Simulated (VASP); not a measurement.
Here is a VASP 6.6.1 calculation.

File INCAR:

```
SYSTEM = Ti
ALGO = Normal
EDIFF = 1E-8
ENCUT = 520
GGA = PE
ISIF = 2
ISMEAR = -1
LASPH = .True.
LCHARG = .False.
LEFG = .True.
LREAL = .False.
LWAVE = .False.
NBANDS = 19
NELM = 60
PREC = Accurate
SIGMA = 0.05
```

Contents of KPOINTS:

```
k-points
0
Gamma
  11 11 11
  0 0 0
```

File POSCAR:

```
Ti
1.0
    0.0000000000      2.8952245164      2.8952245164
    2.8952245164      0.0000000000      2.8952245164
    2.8952245164      2.8952245164      0.0000000000
Ti
2
Direct
    0.0000000000      0.0000000000      0.0000000000
    0.2500000000      0.2500000000      0.2500000000
```

Potentials or basis: VASP PAW PBE potentials, release 64 (Ti_sv).

Command:

```sh
$ cat potpaw_PBE.64/Ti_sv/POTCAR > POTCAR
$ mpirun -np 1 vasp_std > vasp.out
```

Task: Predict the pressure.

Result: -1.8 GPa.

Task: Predict the band gap on the k mesh.

Result: Zero (band 12 reaches 4.92 eV, above the bottom of band 13 at 4.74 eV).

Caveat: without QUAD_EFG the Cq values of the log hold for a quadrupole moment of 1 mb, not for the nuclei.

Timing: the VASP run behind this (2 atoms in its input) took 40 s of wall time on one MPI rank of Intel Xeon Platinum 8488C (Sapphire Rapids). The host was shared with other jobs.
